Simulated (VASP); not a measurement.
A run of VASP 6.6.1:

POSCAR

```
Ga
1.0
    2.2604215385     -3.8249079236      0.0000000000
    2.2604215385      3.8249079236      0.0000000000
    0.0000000000      0.0000000000      4.5350907660
Ga
4
Direct
    0.8440116205      0.1559883795      0.0839872895
    0.6559883795      0.3440116205      0.5839872895
    0.1559883795      0.8440116205      0.9160127105
    0.3440116205      0.6559883795      0.4160127105
```

The input INCAR.step1:

```
PREC = Accurate
ENCUT = 600
ISMEAR = 0
SIGMA = 0.05
LREAL = False
LASPH = True
NELM = 100
GGA = PE
ALGO = Normal
EDIFF = 1E-4
LWAVE = True
LCHARG = False
KPAR = 4
```

INCAR.step2

```
PREC = Accurate
ENCUT = 600
EDIFF = 1E-6
ISMEAR = 0
SIGMA = 0.05
LREAL = False
LASPH = True
NELM = 100
ALGO = Normal
ISIF = 4
LWAVE = False
LCHARG = False
METAGGA = R2SCAN
LMIXTAU = True
IBRION = 2
NSW = 60
EDIFFG = -0.01
ISTART = 1
KPAR = 4
```

File KPOINTS:

```
regular mesh
0
Gamma
  10 10 10
```

Potentials or basis: VASP PAW PBE potentials, release 64 (Ga_d).

Launch:

```bash
$ cat potpaw_PBE.64/Ga_d/POTCAR > POTCAR
$ cp INCAR.step1 INCAR
$ mpirun -np 4 vasp_std > vasp.out
$ cp INCAR.step2 INCAR
$ mpirun -np 4 vasp_std > vasp.out
```

Hardware: 4 MPI ranks on Intel(R) Xeon(R) Platinum 8259CL CPU @ 2.50GHz (Skylake/Cascade Lake) (shared host).

Q: Estimate the wall time of this run.

A: Run time: 8.7 min on 4 MPI ranks on Intel(R) Xeon(R) Platinum 8259CL CPU @ 2.50GHz (Skylake/Cascade Lake), on a shared host, peak memory 0.51 GiB a rank. Counts: k points 186, ion steps 1.
